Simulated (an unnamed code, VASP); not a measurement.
# One calculation of FeCo2, two programs

```
Fe Co
1.0
     0.00000    2.70959    2.70959
     2.70959    0.00000    2.70959
     2.70959    2.70959    0.00000
Fe Co
1 2
Direct
  0.00000 0.00000 0.00000
  0.25000 0.25000 0.25000
  0.75000 0.75000 0.75000
```

Change from the starting cell: species swapped into the Al2Au type (Fm-3m, No. 225).

Alike in both runs: functional PBE; k mesh 14 × 14 × 14; occupations gaussian, width 0.1 eV; collinear spin.

The unnamed code relaxed the structure, and its values are those at the end. VASP's run is a single point on that final structure, the one shown.

```csv
,VASP,unnamed code
version,VASP 6.6.1,unnamed code
potentials or method,"VASP PAW PBE potentials, release 64 (Fe, Co)","scalar-relativistic, plane waves, PAW"
plane-wave cutoff (eV),520,420
valence electrons in the cell,26,50
```

VASP gave:

- gap on the k mesh at the Fermi level (eV): none
- pressure (GPa): -0.5
- net moment per atom (μB): 1.94
- size of the moment on the site where the two differ most (μB): 1.71

**Question.** Estimate the unnamed code's values.

**Answer.** gap on the k mesh at the Fermi level (eV): none; pressure (GPa): 0.0; net moment per atom (μB): 1.94; size of the moment on the site where the two differ most (μB): 1.76.

Site moments also hang on the region over which each program counts them. A gap of «none» marks a metal or a gap that the smearing closes. With one functional, cell and mesh, what is left measures potentials, basis and numerics. VASP's potentials hold 26 valence electrons a cell and the unnamed code's 50, so a difference there can come from the potentials and not from the codes.

How long it took:

|  | unnamed code | VASP |
| --- | --- | --- |
| wall time | 25 s | not given |
| run on | 1 thread | 1 core |
| processor | Intel Xeon Platinum 8581C (Emerald Rapids) | virtual AMD Turin |
| launch command | `dft run input.yaml --threads 1 --pin off --max-ram 2560MiB --backend cpu --events-out ev --progress --plain --runs-dir out` | `mpirun -np 1 vasp_std > vasp.out` |

Each run was timed once on a host shared with other jobs, which can slow it. The unnamed code's time covers its whole relaxation, of 2 steps. The unnamed code was a development build.
